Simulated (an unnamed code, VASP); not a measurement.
**SiC: VASP beside the unnamed code**

Contents of INCAR:

```
SYSTEM = SiC
PREC     = Accurate       ! precision mode
ENCUT    = 520            ! plane-wave cutoff, eV
EDIFF    = 1E-7           ! SCF threshold, eV
ISMEAR   = 0              ! smearing method
SIGMA    = 0.01           ! smearing width, eV
LREAL    = Auto         
LASPH    = .TRUE.         ! aspherical terms in the spheres
NELM     = 100            ! most SCF steps
ALGO     = Normal         ! electronic algorithm
ISIF     = 2              ! what is computed and relaxed
LWAVE    = .FALSE.        ! write WAVECAR
LCHARG   = .TRUE.         ! write CHGCAR
GGA      = PE             ! functional
LELF     = .TRUE.         ! ELF
LVHAR    = .TRUE.       
NBANDS   = 86             ! bands
```

File KPOINTS:

```
Automatic mesh
0
G
  2 2 2
  0 0 0
```

File POSCAR:

```
SiC
1.0
    3.0941201777     -5.3591733641      0.0000000000
   -6.1882403654      0.0000000058      0.0000000000
    0.0000000000      0.0000000000    -10.1293391947
Si C
16 16
Direct
    0.3333333333      0.1666666667      0.0621558118
    0.8333333333      0.1666666667      0.0621558118
    0.3333333333      0.6666666667      0.0621558118
    0.8333333333      0.6666666667      0.0621558118
    0.1666666667      0.3333333333      0.5621558118
    0.6666666667      0.3333333333      0.5621558118
    0.1666666667      0.8333333333      0.5621558118
    0.6666666667      0.8333333333      0.5621558118
    0.5000000000      0.5000000000      0.3121004438
    1.0000000000      0.5000000000      0.3121004438
    0.5000000000      1.0000000000      0.3121004438
    1.0000000000      1.0000000000      0.3121004438
    0.0000000000      0.0000000000      0.8121004438
    0.5000000000      0.0000000000      0.8121004438
    0.0000000000      0.5000000000      0.8121004438
    0.5000000000      0.5000000000      0.8121004438
    0.3333333333      0.1666666667      0.2501925541
    0.8333333333      0.1666666667      0.2501925541
    0.3333333333      0.6666666667      0.2501925541
    0.8333333333      0.6666666667      0.2501925541
    0.1666666667      0.3333333333      0.7501925541
    0.6666666667      0.3333333333      0.7501925541
    0.1666666667      0.8333333333      0.7501925541
    0.6666666667      0.8333333333      0.7501925541
    0.0000000000      0.0000000000      0.4995521903
    0.5000000000      0.0000000000      0.4995521903
    0.0000000000      0.5000000000      0.4995521903
    0.5000000000      0.5000000000      0.4995521903
    0.5000000000      0.0000000000      0.9995521903
    1.0000000000      0.0000000000      0.9995521903
    0.5000000000      0.5000000000      0.9995521903
    1.0000000000      0.5000000000      0.9995521903
```

Input for the unnamed code:

```yaml
crystal:
  lattice:
    - [3.0941201777, -5.3591733641, 0.0]
    - [-6.1882403654, 5.8e-09, 0.0]
    - [0.0, 0.0, -10.1293391947]
  atoms:
    - { symbol: Si, position: [0.3333333333, 0.1666666667, 0.0621558118] }
    - { symbol: Si, position: [0.8333333333, 0.1666666667, 0.0621558118] }
    - { symbol: Si, position: [0.3333333333, 0.6666666667, 0.0621558118] }
    - { symbol: Si, position: [0.8333333333, 0.6666666667, 0.0621558118] }
    - { symbol: Si, position: [0.1666666667, 0.3333333333, 0.5621558118] }
    - { symbol: Si, position: [0.6666666667, 0.3333333333, 0.5621558118] }
    - { symbol: Si, position: [0.1666666667, 0.8333333333, 0.5621558118] }
    - { symbol: Si, position: [0.6666666667, 0.8333333333, 0.5621558118] }
    - { symbol: Si, position: [0.5, 0.5, 0.3121004438] }
    - { symbol: Si, position: [1.0, 0.5, 0.3121004438] }
    - { symbol: Si, position: [0.5, 1.0, 0.3121004438] }
    - { symbol: Si, position: [1.0, 1.0, 0.3121004438] }
    - { symbol: Si, position: [0.0, 0.0, 0.8121004438] }
    - { symbol: Si, position: [0.5, 0.0, 0.8121004438] }
    - { symbol: Si, position: [0.0, 0.5, 0.8121004438] }
    - { symbol: Si, position: [0.5, 0.5, 0.8121004438] }
    - { symbol: C, position: [0.3333333333, 0.1666666667, 0.2501925541] }
    - { symbol: C, position: [0.8333333333, 0.1666666667, 0.2501925541] }
    - { symbol: C, position: [0.3333333333, 0.6666666667, 0.2501925541] }
    - { symbol: C, position: [0.8333333333, 0.6666666667, 0.2501925541] }
    - { symbol: C, position: [0.1666666667, 0.3333333333, 0.7501925541] }
    - { symbol: C, position: [0.6666666667, 0.3333333333, 0.7501925541] }
    - { symbol: C, position: [0.1666666667, 0.8333333333, 0.7501925541] }
    - { symbol: C, position: [0.6666666667, 0.8333333333, 0.7501925541] }
    - { symbol: C, position: [0.0, 0.0, 0.4995521903] }
    - { symbol: C, position: [0.5, 0.0, 0.4995521903] }
    - { symbol: C, position: [0.0, 0.5, 0.4995521903] }
    - { symbol: C, position: [0.5, 0.5, 0.4995521903] }
    - { symbol: C, position: [0.5, 0.0, 0.9995521903] }
    - { symbol: C, position: [1.0, 0.0, 0.9995521903] }
    - { symbol: C, position: [0.5, 0.5, 0.9995521903] }
    - { symbol: C, position: [1.0, 0.5, 0.9995521903] }
basis:
  ecutwfc: 420
  xc_grid: 2
kpoints:
  mp_grid: { grid: [2, 2, 2], shift: [0.0, 0.0, 0.0] }
hamiltonian:
  xc: pbe
scf:
  occupations: { method: gaussian, width: 0.01 }
output:
  forces: true
  stress: true
  eigenvalues: true
```

Alike in both runs: task single point; functional PBE; k mesh 2 × 2 × 2; occupations gaussian, width 0.01 eV; no spin polarisation.

|  | VASP | unnamed code |
| --- | --- | --- |
| version | VASP 6.6.1 | unnamed code |
| potentials or method | VASP PAW PBE potentials, release 64 (Si, C) | scalar-relativistic, plane waves, PAW |
| plane-wave cutoff (eV) | 520 | 420 |
| valence electrons in the cell | 128 | 128 |

```csv
,VASP,unnamed code,unnamed code less VASP
gap on the k mesh at the Fermi level (eV),2.20,2.20,+0.001
least direct gap on the mesh (eV),2.20,2.20,+0.001
pressure (GPa),0.1,0.2,+0.06
"traceless stress, the component that is largest in VASP (GPa)",-0.87,-0.86,+0.003
rms of the force components (eV/Å),0.021,0.021,-0.0002
```

Atom by atom the forces differ by 0.002 eV/Å (rms over components). The functional is the same, so the differences come from potentials, cutoffs and numerics.

The k mesh is coarse, so the values compare programs but aren't converged.

How long it took:

- unnamed code: 1.1 s of wall time on 4 threads of an Intel Xeon Platinum 8488C (Sapphire Rapids), started by `dft run input.yaml --threads 4 --pin off --max-ram 8192MiB --backend cpu --events-out ev --progress --plain --runs-dir out`.

Each run was timed once on a host shared with other jobs, which can slow it. A run may also have computed things that aren't shown. The unnamed code was a development build. These times show the scale of the cost.
